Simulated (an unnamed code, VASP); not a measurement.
## BAs in VASP and in the unnamed code

File POSCAR:

```
BAs
1.0
    4.7838343938      0.0000000000      0.0000000000
    0.0000000000      2.3919171969     -2.3919171969
    0.0000000000      7.1757515908      7.1757515908
B As
6 6
Direct
    0.0000000000      0.0000000000      0.3333333333
    0.5000000000      0.5000000000      0.5000000000
    0.0000000000      0.0000000000      0.6666666667
    0.5000000000      0.5000000000      0.8333333333
    0.0000000000      0.0000000000      1.0000000000
    0.5000000000      0.5000000000      0.1666666667
    0.7500000000      0.0000000000      0.5000000000
    0.2500000000      0.5000000000      0.6666666667
    0.7500000000      0.0000000000      0.8333333333
    0.2500000000      0.5000000000      1.0000000000
    0.7500000000      0.0000000000      0.1666666667
    0.2500000000      0.5000000000      0.3333333333
```

The input INCAR.step1:

```
SYSTEM = BAs
ALGO = Normal
EDIFF = 1E-5
ENCUT = 550
GGA = PE
GGA_COMPAT = .FALSE.
ISMEAR = 0
LASPH = .TRUE.
LCHARG = .FALSE.
LREAL = .FALSE.
LWAVE = .TRUE.
NBANDS = 36
NELM = 120
PREC = Accurate
SIGMA = 0.05
```

INCAR.step2

```
SYSTEM = BAs
ALGO = Normal
EDIFF = 1E-6
ENCUT = 550
GGA_COMPAT = .FALSE.
ISIF = 2
ISMEAR = 0
ISTART = 1
LASPH = .TRUE.
LCHARG = .FALSE.
LMIXTAU = .TRUE.
LREAL = .FALSE.
LWAVE = .FALSE.
METAGGA = R2SCAN
NBANDS = 36
NELM = 120
PREC = Accurate
SIGMA = 0.05
```

Contents of KPOINTS:

```
k-points
0
G
  6 8 3
  0 0 0
```

Input for the unnamed code:

```yaml
crystal:
  lattice:
    - [4.7838343915, 0.0, 0.0]
    - [0.0, 2.3919171958, -2.3919171958]
    - [0.0, 7.1757515873, 7.1757515873]
  atoms:
    - { symbol: B, position: [0.0, 0.0, 0.3333333333] }
    - { symbol: B, position: [0.5, 0.5, 0.5] }
    - { symbol: B, position: [0.0, 0.0, 0.6666666667] }
    - { symbol: B, position: [0.5, 0.5, 0.8333333333] }
    - { symbol: B, position: [0.0, 0.0, 1.0] }
    - { symbol: B, position: [0.5, 0.5, 0.1666666667] }
    - { symbol: As, position: [0.75, 0.0, 0.5] }
    - { symbol: As, position: [0.25, 0.5, 0.6666666667] }
    - { symbol: As, position: [0.75, 0.0, 0.8333333333] }
    - { symbol: As, position: [0.25, 0.5, 1.0] }
    - { symbol: As, position: [0.75, 0.0, 0.1666666667] }
    - { symbol: As, position: [0.25, 0.5, 0.3333333333] }
basis:
  ecutwfc: 500
kpoints:
  mp_grid: { grid: [6, 8, 3] }
hamiltonian:
  xc: r2scan
scf:
  occupations: { method: gaussian, width: 0.05 }
output:
  forces: true
  stress: true
  eigenvalues: true
  write_density: true
  write_potential: true
  elf: true
  volumetric_format: npy
```

Alike in both runs: task single point; functional r2SCAN; k mesh 6 × 8 × 3; occupations gaussian, width 0.05 eV; no spin polarisation.

|  | VASP | unnamed code |
| --- | --- | --- |
| version | VASP 6.6.1 | unnamed code |
| potentials or method | VASP PAW PBE potentials, release 64 (B, As), cutoff 550 eV | scalar-relativistic, plane waves, PAW |
| valence electrons in the cell | 48 | 108 |

|  | VASP | unnamed code | unnamed code less VASP |
| --- | --- | --- | --- |
| gap on the k mesh at the Fermi level (eV) | 1.38 | 1.38 | 0.000 |
| least direct gap on the mesh (eV) | 1.62 | 1.62 | -0.002 |
| pressure (GPa) | 0.2 | 0.0 | -0.24 |

VASP's potentials were made for PBE, not for r2SCAN. VASP's potentials hold 48 valence electrons a cell and the unnamed code's 108, so a difference there can come from the potentials and not from the codes.

How long it took:

|  | VASP | unnamed code |
| --- | --- | --- |
| wall time | not given | 59 s |
| run on | 1 core | 2 threads |
| processor | Intel Xeon 6975P-C (Granite Rapids) | Arm Neoverse V1 |
| launch command | `mpirun -np 1 vasp_std > vasp.out` | `dft run input.yaml --threads 2 --pin off --max-ram 5120MiB --backend cpu --events-out ev --progress --plain --runs-dir out` |

Each run was timed once on a host shared with other jobs, which can slow it. A run may also have computed things that aren't shown. The unnamed code was a development build. These times show the scale of the cost.
